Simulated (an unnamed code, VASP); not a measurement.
# SnSe2: VASP beside the unnamed code

INCAR

```
ALGO = Normal
EDIFF = 1E-6
ENCUT = 520
GGA = CA
ISIF = 2
ISMEAR = 0
LASPH = True
LCHARG = False
LREAL = False
LWAVE = False
NBANDS = 20
NELM = 80
PREC = Accurate
SIGMA = 0.05
```

KPOINTS

```
k-points
0
Gamma
  9 9 6
```

Contents of POSCAR:

```
SnSe2
1.0
    3.8109987816      0.0000000000      0.0000000000
   -1.9054993908      3.7954850224      0.0000000000
    0.0000000000      0.0000000000      6.1370000000
Sn Se
1 2
Direct
    0.0000000000      0.0000000000      0.0000000000
    0.3333333333      0.6666666667      0.2500000000
    0.6666666667      0.3333333333      0.7500000000
```

Input for the unnamed code:

```yaml
crystal:
  lattice:
    - [3.8109987816, 0.0, 0.0]
    - [-1.9054993908, 3.7954850224, 0.0]
    - [0.0, 0.0, 6.137]
  atoms:
    - { symbol: Sn, position: [0.0, 0.0, 0.0] }
    - { symbol: Se, position: [0.3333333333, 0.6666666667, 0.25] }
    - { symbol: Se, position: [0.6666666667, 0.3333333333, 0.75] }
basis:
  ecutwfc: 420
kpoints:
  mp_grid: { grid: [9, 9, 6] }
hamiltonian:
  xc: lda
scf:
  occupations: { method: gaussian, width: 0.05 }
output:
  forces: true
  stress: true
  eigenvalues: true
```

Change from the starting cell: strain +0.1500 x Voigt [0, 1, 0, 0, 0, 0], atoms carried along.

Alike in both runs: task single point; functional LDA; k mesh 9 × 9 × 6; occupations gaussian, width 0.05 eV; no spin polarisation.

|  | VASP | unnamed code |
| --- | --- | --- |
| version | VASP 6.6.1 | unnamed code |
| potentials or method | VASP PAW LDA potentials, release 64 (Sn_d, Se) | scalar-relativistic, plane waves, PAW |
| plane-wave cutoff (eV) | 520 | 420 |
| valence electrons in the cell | 26 | 46 |

|  | VASP | unnamed code | unnamed code less VASP |
| --- | --- | --- | --- |
| gap on the k mesh at the Fermi level (eV) | none | none | - |
| pressure (GPa) | -6.2 | -6.3 | -0.09 |
| traceless stress, the component that is largest in VASP (GPa) | -4.82 | -4.80 | +0.022 |
| rms of the force components (eV/Å) | 0.152 | 0.158 | +0.0061 |

LDA's correlation is that of Perdew and Zunger in VASP and of Perdew and Wang (1992) in the unnamed code. Atom by atom the forces differ by 0.006 eV/Å (rms over components). A gap of «none» marks a metal or a gap that the smearing closes. VASP's potentials hold 26 valence electrons a cell and the unnamed code's 46, so a difference there can come from the potentials and not from the codes.
